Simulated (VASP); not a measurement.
Ca26AuO27 (a cell with a defect), 54 atoms in the cell. The cell holds a defect, 54 atoms: a = 10.210 Å, b = 10.210 Å, c = 10.210 Å, α = 60.00°, β = 60.00°, γ = 60.00°. 

- Program: VASP 6.6.1
- Task: single point
- Functional: PBE
- Potentials or basis: VASP PAW PBE potentials, release 64 (Au, Ca_sv, O)
- Cutoff: 520 eV
- k mesh: 2 × 2 × 2
- Occupations: fermi-dirac, width 0.01 eV
- Spin: no spin polarisation
- Dipole correction: no
- Charge: 1
- Further INCAR settings: LREAL = Auto; ALGO = Normal; EDIFF = 1e-06; NBANDS = 250; NELECT = 432.0

Potentials or basis: VASP PAW PBE potentials, release 64 (Au, Ca_sv, O).

Command:

```sh
$ cat potpaw_PBE.64/Au/POTCAR potpaw_PBE.64/Ca_sv/POTCAR potpaw_PBE.64/O/POTCAR > POTCAR
$ mpirun -np 1 vasp_std > vasp.out
```

Hardware: 1 × NVIDIA H100 80GB with 1 thread of AMD EPYC 7R13 Processor (Zen 3) (shared host).

Q: How long does it take, and how much memory?

A: Run time: 2.4 min on 1 × NVIDIA H100 80GB with 1 thread of AMD EPYC 7R13 Processor (Zen 3) (shared host), peak memory 2 GiB. Counts: scf iterations 16, k points 3.
